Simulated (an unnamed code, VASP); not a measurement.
**Two plane-wave programs on Cs2Be**

```xyz
3
Lattice="0.0000 3.6396 3.6396 3.6396 0.0000 3.6396 3.6396 3.6396 0.0000" Properties=species:S:1:pos:R:3 pbc="T T T"
Cs    1.8198    1.8198    1.8198
Cs    5.4593    5.4593    5.4593
Be    0.0000    0.0000    0.0000
```

Alike in both runs: task relaxation of cell and atoms; functional PBE; k mesh 4 × 4 × 4; occupations gaussian, width 0.1 eV; no spin polarisation.

|  | VASP | unnamed code |
| --- | --- | --- |
| version | VASP 6.6.1 | unnamed code |
| potentials or method | VASP PAW PBE potentials, release 64 (Cs_sv, Be) | scalar-relativistic, plane waves, PAW |
| plane-wave cutoff (eV) | 600 | 420 |
| valence electrons in the cell | 20 | 20 |

The unnamed code gave:

```
gap on the k mesh at the Fermi level, each at its own relaxed structure (eV)  : none
relaxed volume (Å³/atom)                                                      : 58.85
relaxed length of the cell vector where the two differ most in proportion (Å) : 6.297
```

Question: Which values does VASP return?

Answer: gap on the k mesh at the Fermi level, each at its own relaxed structure (eV): none; relaxed volume (Å³/atom): 62.23; relaxed length of the cell vector where the two differ most in proportion (Å): 6.415.

A gap of «none» marks a metal or a gap that the smearing closes. One of these differences is far larger than is usual between the two programs; its cause wasn't traced.

The k mesh is coarse, so the values compare programs but aren't converged. Spin-orbit coupling is off throughout. Noted on VASP's run: the volume moved by over 15 %.

Cost of the runs:

- unnamed code: 4.5 s of wall time on 1 thread of an Intel Xeon 6975P-C (Granite Rapids), started by `dft run input.yaml --threads 1 --pin off --max-ram 2560MiB --backend cpu --events-out ev --progress --plain --runs-dir out`.

Each run was timed once on a shared host, so it is rough. The unnamed code's time covers its whole relaxation, of 7 steps. The unnamed code was a development build. These times show the scale of the cost.
